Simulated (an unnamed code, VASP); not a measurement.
# CaSe: VASP beside the unnamed code

Contents of INCAR:

```
SYSTEM = CaSe
ALGO = Normal ; EDIFF = 1E-8
ENCUT = 520 ; GGA = CA
ISIF = 2 ; ISMEAR = -1
LASPH = .TRUE. ; LCHARG = .FALSE.
LEFG = .TRUE. ; LREAL = .FALSE.
LWAVE = .FALSE. ; NBANDS = 15
NELM = 100 ; PREC = Accurate
SIGMA = 0.03
```

File KPOINTS:

```
k-points
0
G
  9 9 9
  0 0 0
```

File POSCAR:

```
CaSe
1.0
    0.0000000000      2.9702381052      2.9702381052
    2.9702381052      0.0000000000      2.9702381052
    2.9702381052      2.9702381052      0.0000000000
Ca Se
1 1
Direct
    0.0000000000      0.0000000000      0.0000000000
    0.5084168336      0.5084168336      0.4915831664
```

Input for the unnamed code:

```yaml
crystal:
  lattice:
    - [0.0, 2.9702381052, 2.9702381052]
    - [2.9702381052, 0.0, 2.9702381052]
    - [2.9702381052, 2.9702381052, 0.0]
  atoms:
    - { symbol: Ca, position: [0.0, 0.0, 0.0] }
    - { symbol: Se, position: [0.5084168336, 0.5084168336, 0.4915831664] }
kpoints:
  mp_grid: { grid: [9, 9, 9] }
scf:
  occupations: { method: fermi_dirac, width: 0.03 }
hamiltonian:
  xc: lda
  pseudopotentials: { kind: paw }
output:
  forces: true
  stress: true
  eigenvalues: true
  efg: { contact_densities: true }
```

Alike in both runs: task electric field gradients; functional LDA; k mesh 9 × 9 × 9; occupations fermi-dirac, width 0.03 eV; no spin polarisation.

|  | VASP | unnamed code |
| --- | --- | --- |
| version | VASP 6.6.1 | unnamed code |
| potentials or method | VASP PAW LDA potentials, release 64 (Ca_sv, Se) | PAW with the unnamed code's default frozen-core files, scalar-relativistic |
| plane-wave cutoff (eV) | 520 | 420 |
| valence electrons in the cell | 16 | 26 |

The unnamed code gave:

* gap on the k mesh at the Fermi level (eV): 1.95
* pressure (GPa): -3.7
* traceless stress, the component that is largest in VASP (GPa): 0.10
* rms of the force components (eV/Å): 0.074
* size of Vzz on the site where it differs most (V/Å²): 0.9

Task: Estimate VASP's values.

Result: gap on the k mesh at the Fermi level (eV): 1.94; pressure (GPa): -3.5; traceless stress, the component that is largest in VASP (GPa): 0.10; rms of the force components (eV/Å): 0.076; size of Vzz on the site where it differs most (V/Å²): 0.9.

LDA's correlation is that of Perdew and Zunger in VASP and of Perdew and Wang (1992) in the unnamed code. Atom by atom the forces differ by 0.002 eV/Å (rms over components). VASP's potentials hold 16 valence electrons a cell and the unnamed code's 26, so a difference there can come from the potentials and not from the codes.

Time and hardware:

- unnamed code: 7 s of wall time on 1 thread of an Arm Neoverse V1, started by `dft run input.yaml --threads 1 --pin off --max-ram 2048MiB --backend cpu --events-out ev --progress --plain --runs-dir out`.

Each time is that of a single run on a shared host, so it is rough. A time includes anything else that the run computed. The unnamed code was a development build. These times show the scale of the cost.
